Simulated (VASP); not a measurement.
A run of VASP 6.6.1 is set up as follows.

File INCAR:

```
SYSTEM = Bi2H3
  PREC = Accurate
  ENCUT = 520
  EDIFF = 1E-7
  ISMEAR = 0
  SIGMA = 0.1
  LREAL = .False.
  LASPH = .True.
  NELM = 100
  ALGO = Normal
  ISIF = 2
  LWAVE = .False.
  LCHARG = .True.
  GGA = PE
  LELF = .True.
  LVHAR = .True.
  NBANDS = 24
```

The input KPOINTS:

```
Automatic mesh
0
Gamma
  6 6 4
  0 0 0
```

The input POSCAR:

```
Bi2H3
1.0
    3.8004304898      0.0000000000      0.0000000000
   -1.9002152449      3.2912693494      0.0000000000
    0.0000000000      0.0000000000      6.0910339790
Bi H
2 3
Direct
    0.3333333333      0.6666666667      0.2234455649
    0.6666666667      0.3333333333      0.7765544351
    0.0000000000      0.0000000000      0.0000000000
    0.3333333333      0.6666666667      0.6497736031
    0.6666666667      0.3333333333      0.3502263969
```

Potentials or basis: VASP PAW PBE potentials, release 64 (Bi_d, H).

Launch:

```console
$ cat potpaw_PBE.64/Bi_d/POTCAR potpaw_PBE.64/H/POTCAR > POTCAR
$ mpirun -np 1 vasp_std > vasp.out
```

**Question.** Estimate the pressure.

**Answer.** 0.1 GPa.

**Question.** What does it give for the largest force?

**Answer.** 0.006 eV/Å.

**Question.** Predict the band gap on the k mesh.

**Answer.** Zero (an odd number of electrons rules out a gap without spin polarisation).

Stress tensor (GPa, compression positive):
```
0.10 0.00 0.00
0.00 0.10 0.00
0.00 0.00 0.18
```

Caveat: spin-orbit coupling is left out, which moves the levels of the heavy elements; an odd number of electrons without spin polarisation forces a metal; a magnetic or distorted state may lie lower.

The PBE single point behind this (5 atoms in its input) took 62 s (wall time) on one MPI rank of Intel Xeon Platinum 8175M (Skylake/Cascade Lake). The host was shared, so the time is rough.
